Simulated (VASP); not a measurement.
# W (C2/m) in VASP: single point with LDA

Aim: the single point of W with LDA.

Everything below comes from runs of VASP 6.6.1. Logs are shortened: lines on timing, memory, paths and dates and some standing lists are left out, and cuts for length are marked.

## (1) The cell of the first run

The structure is monoclinic, space group C2/m (No. 12). The conventional cell has a = 3.976 Å, b = 3.973 Å, c = 2.922 Å, α = 90.00°, β = 128.72°, γ = 90.00°. W (site symmetry 2/m) has 12 W at 2.81 to 3.13 Å within 3.7 Å.

## (2) Single point, LDA (engineering shear strain xz -0.0750, normal strain along z +0.1500)

File INCAR:

```
SYSTEM = W
  ALGO = Fast
  EDIFF = 1E-6
  ENCUT = 520
  GGA = CA
  ISIF = 2
  ISMEAR = 0
  LASPH = .True.
  LCHARG = .False.
  LREAL = .False.
  LWAVE = .False.
  NBANDS = 13
  NELM = 80
  PREC = Accurate
  SIGMA = 0.15
```

File KPOINTS:

```
k-points
0
Gamma
  20 20 20
  0 0 0
```

File POSCAR:

```
W
1.0
   -0.0744929544      1.9864787842      2.2844506018
    1.9119858298      0.0000000000      2.2099576474
    1.9864787842      1.9864787842     -0.0744929544
W
1
Direct
    0.0000000000      0.0000000000      0.0000000000
```

Potentials or basis: VASP PAW LDA potentials, release 64 (W_sv).

Launch:

```console
> cat potpaw_LDA.64/W_sv/POTCAR > POTCAR
> mpirun -np 1 vasp_std > vasp.out
```

OUTCAR:

```text
SYSTEM = W
   EDIFF = 1E-6
   ENCUT = 520
   GGA = CA
   ISIF = 2
   ISMEAR = 0
   LASPH = .True.
   LREAL = .False.
   NELM = 80
   PREC = Accurate

 ion  position               nearest neighbor table
   1  0.000  0.000  0.000-

  LATTYP: Found a base centered monoclinic cell.
 ALAT       =     3.9757500728
 B/A-ratio  =     0.9992976157
 C/A-ratio  =     0.7350210134
 COS(beta)  =    -0.6254843079

  Lattice vectors:

 A1 = (  -1.9864787842,   1.9864787842,   0.0744929544)
 A2 = (  -1.9864787842,  -1.9864787842,   0.0744929544)
 A3 = (   1.9119858298,   0.0000000000,   2.2099576474)

Analysis of symmetry for initial positions (statically):
=====================================================================
 Subroutine PRICEL returns:
 Original cell was already a primitive cell.

 Routine SETGRP: Setting up the symmetry group for a
 base centered monoclinic supercell.

 Subroutine GETGRP returns: Found  4 space group operations
 (whereof  4 operations were pure point group operations)
 out of a pool of  4 trial point group operations.

The static configuration has the point symmetry C_2h.

Analysis of symmetry for dynamics (positions and initial velocities):
=====================================================================
 Subroutine PRICEL returns:
 Original cell was already a primitive cell.

 Routine SETGRP: Setting up the symmetry group for a
 base centered monoclinic supercell.

 Subroutine GETGRP returns: Found  4 space group operations
 (whereof  4 operations were pure point group operations)
 out of a pool of  4 trial point group operations.

The dynamic configuration has the point symmetry C_2h.

 Subroutine INISYM returns: Found  4 space group operations
 (whereof  4 operations are pure point group operations),
 and found     1 'primitive' translations

----------------------------------------------------------------------------------------

                                     Primitive cell

  volume of cell :      18.0073

  direct lattice vectors                    reciprocal lattice vectors
    -0.074492954  1.986478784  2.284450602    -0.243792109  0.251701656  0.210921263
     1.911985830  0.000000000  2.209957647     0.260227532 -0.251701656  0.227356686
     1.986478784  1.986478784 -0.074492954     0.243792109  0.251701656 -0.210921263

  length of vectors
     3.028260509  2.922259848  2.810292711     0.408994004  0.427508076  0.408994004

  position of ions in fractional coordinates (direct lattice)
     0.000000000  0.000000000  0.000000000

  ion indices of the primitive-cell ions
   primitive index   ion index
[... 83 lines left out ...]
   PSTRESS=    0.0 pullay stress
   NELECT =      14.0000    total number of electrons
   NUPDOWN=      -1.0000    fix difference up-down
   EMIN   =  10.00;   EMAX   =-10.00  energy-range for DOS
   EFERMI =   0.00;   METHOD = LEGACY
   ISMEAR =     0;   SIGMA  =   0.15  broadening in eV -4-tet -1-fermi 0-gaus
   EFERMI_NEDOS =   21; number of points for ismear=-14 and -15
   IALGO  =     68    algorithm
   IMIX   =      4    mixing-type and parameters
     AMIX     =   0.40;   BMIX     =  1.00
     AMIX_MAG =   1.60;   BMIX_MAG =  1.00
  volume/ion in A,a.u.               =      18.01       121.52
  Fermi-wavevector in a.u.,A,eV,Ry     =   1.505341  2.844681 30.831485  2.266050
  Thomas-Fermi vector in A             =   2.616202
   LORBIT       =      0    0 simple, 1 ext, 2 COOP (PROOUT), +10 PAW based schemes
   GGA     = CA    functional components
   LHFCALC =     F    Hartree Fock is set to
   AEXX    =    0.0000 exact exchange contribution
   IVDW    =     0    specifies the selected vdW correction
   LEPSILON=     F    determine dielectric tensor
   LRPA    =     F    only Hartree local field effects (RPA)
 non-spin polarized calculation
 RMM-DIIS sequential band-by-band and
 Gauss-broadening in eV      SIGMA  =   0.15
  energy-cutoff  :      520.00
  volume of cell :       18.01
 maximum number of plane-waves:       498
   NGX = 11   NGY = 11   NGZ = 11

 number of electron      14.0000002 magnetization

 Free energy of the ion-electron system (eV)
  ---------------------------------------------------
  ext. energy  EPLUGINS =         0.00000000
  ---------------------------------------------------
  free energy    TOTEN  =       -13.45953516 eV

  energy without entropy =      -13.44955708  energy(sigma->0) =      -13.45454612

 E-fermi :   9.4003     XC(G=0): -13.1145

 val. band max:        9.3987933582   @ k =  -0.4500   0.2000   0.2000
 cond. band min:       9.4025978137   @ k =   0.2000   0.4500   0.2000
 fundamental gap:      0.0038044555
 Fermi energy:         9.4003300759

 k-point     1 :       0.0000    0.0000    0.0000
  band No.  band energies     occupation
      1     -64.3314      2.00000
      2     -28.4064      2.00000
      3     -28.2606      2.00000
      4     -28.2132      2.00000
      5       0.7069      2.00000
      6       7.4164      2.00000
      7       9.0840      1.99714
      8       9.4990      0.35245
      9      10.1030      0.00000
     10      12.4985      0.00000
     11      22.1252      0.00000
     12      24.2019      0.00000
     13      27.9514      0.00000
[... 354 lines left out ...]
  band No.  band energies     occupation
      1     -64.2645      2.00000
      2     -29.1389      2.00000
      3     -28.4660      2.00000
      4     -28.2585      2.00000
      5       4.0170      2.00000
      6       7.8132      2.00000
      7       8.7210      2.00000
      8       9.4934      0.38045
      9      12.3646      0.00000
     10      13.7543      0.00000
     11      18.6765      0.00000
     12      22.0700      0.00000
     13      27.1338      0.00000

 [... further k-points ...]

------------------------ aborting loop because EDIFF is reached ----------------------------------------

  FORCE on cell =-STRESS in cart. coord.  units (eV):
  Direction    XX          YY          ZZ          XY          YZ          ZX
  --------------------------------------------------------------------------------------
  -------------------------------------------------------------------------------------
  Total       -3.8840777     -3.5936875     -3.0343028      0.0000000     -0.0000000      0.0072917
  in kB     -345.5813132   -319.7441806   -269.9735737      0.0000000     -0.0000000      0.6487665
  external PRESSURE =    -311.7663558 kB  Pullay stress =       0.0000000 kB

 VOLUME and BASIS-vectors are now :
 -----------------------------------------------------------------------------
  energy-cutoff  :      520.00
  volume of cell :       18.01
      direct lattice vectors                 reciprocal lattice vectors
    -0.074492954  1.986478784  2.284450602    -0.243792109  0.251701656  0.210921263
     1.911985830  0.000000000  2.209957647     0.260227532 -0.251701656  0.227356686
     1.986478784  1.986478784 -0.074492954     0.243792109  0.251701656 -0.210921263

 POSITION                                       TOTAL-FORCE (eV/Angst)
 -----------------------------------------------------------------------------------
      0.00000      0.00000      0.00000         0.000000     -0.000000      0.000000
 -----------------------------------------------------------------------------------
    total drift:                               -0.000000     -0.000000     -0.000000

  FREE ENERGIE OF THE ION-ELECTRON SYSTEM (eV)
  ---------------------------------------------------
  free  energy   TOTEN  =       -13.4595351578 eV

  energy  without entropy=      -13.4495570775  energy(sigma->0) =      -13.45454612
```

OSZICAR:

```text
N       E                     dE             d eps       ncg     rms          rms(c)
DAV:   1     0.844870056550E+02    0.84487E+02   -0.74872E+03 55076   0.120E+03
DAV:   2    -0.125194713195E+02   -0.97006E+02   -0.93289E+02 61702   0.313E+02
DAV:   3    -0.142330587273E+02   -0.17136E+01   -0.17061E+01 61267   0.403E+01
DAV:   4    -0.142413821142E+02   -0.83234E-02   -0.83207E-02 61092   0.310E+00
DAV:   5    -0.142414658411E+02   -0.83727E-04   -0.83727E-04 61807   0.295E-01    0.165E+01
RMM:   6    -0.136037837218E+02    0.63768E+00   -0.54431E-01 59935   0.644E+00    0.604E+00
RMM:   7    -0.134642526927E+02    0.13953E+00   -0.31371E-01 60098   0.480E+00    0.983E-01
RMM:   8    -0.134599037707E+02    0.43489E-02   -0.13143E-02 68112   0.120E+00    0.213E-01
RMM:   9    -0.134595390700E+02    0.36470E-03   -0.19196E-03 67446   0.490E-01    0.300E-02
RMM:  10    -0.134595333233E+02    0.57467E-05   -0.32227E-04 70132   0.211E-01    0.237E-02
RMM:  11    -0.134595348571E+02   -0.15338E-05   -0.27529E-05 70388   0.663E-02    0.345E-03
RMM:  12    -0.134595351578E+02   -0.30073E-06   -0.70580E-06 60373   0.312E-02
   1 F= -.13459535E+02 E0= -.13454546E+02  d E =-.997808E-02
```

stdout:

```text
POSCAR found type information on POSCAR W
 POSCAR found :  1 types and       1 ions
 scaLAPACK will be used
 LDA part: xc-table for (Slater(with rela. corr.)+CA(PZ))
 , standard interpolation
 POSCAR, INCAR and KPOINTS ok, starting setup
 FFT: planning ... GRIDC
 FFT: planning ... GRID_SOFT
 FFT: planning ... GRID
 WAVECAR not read
 entering main loop
WARNING in EDDRMM: call to ZHEGV failed, returncode =   8  4     12
WARNING in EDDRMM: call to ZHEGV failed, returncode =   6  3     13
WARNING in EDDRMM: call to ZHEGV failed, returncode =   6  3     12
WARNING in EDDRMM: call to ZHEGV failed, returncode =   8  4     12
WARNING in EDDRMM: call to ZHEGV failed, returncode =   8  4     13
WARNING in EDDRMM: call to ZHEGV failed, returncode =   8  4     12
```

It took 12 min on 1 thread of Oxide Virtual Turin-like, shared host; peak memory 0.49 GiB.

Results:

```yaml
Free_energy: -13.4595 eV
Pressure: -31.2 GPa
Band_gap_on_the_k_mesh: zero (bands 7 and 8 overlap by 4.03 eV)
```

Caveat: the cell differs from its parent crystal (engineering shear strain xz -0.0750, normal strain along z +0.1500); the stress differs along the axes, from -35 to -27 GPa; spin-orbit coupling is left out, which moves the levels of the heavy elements.
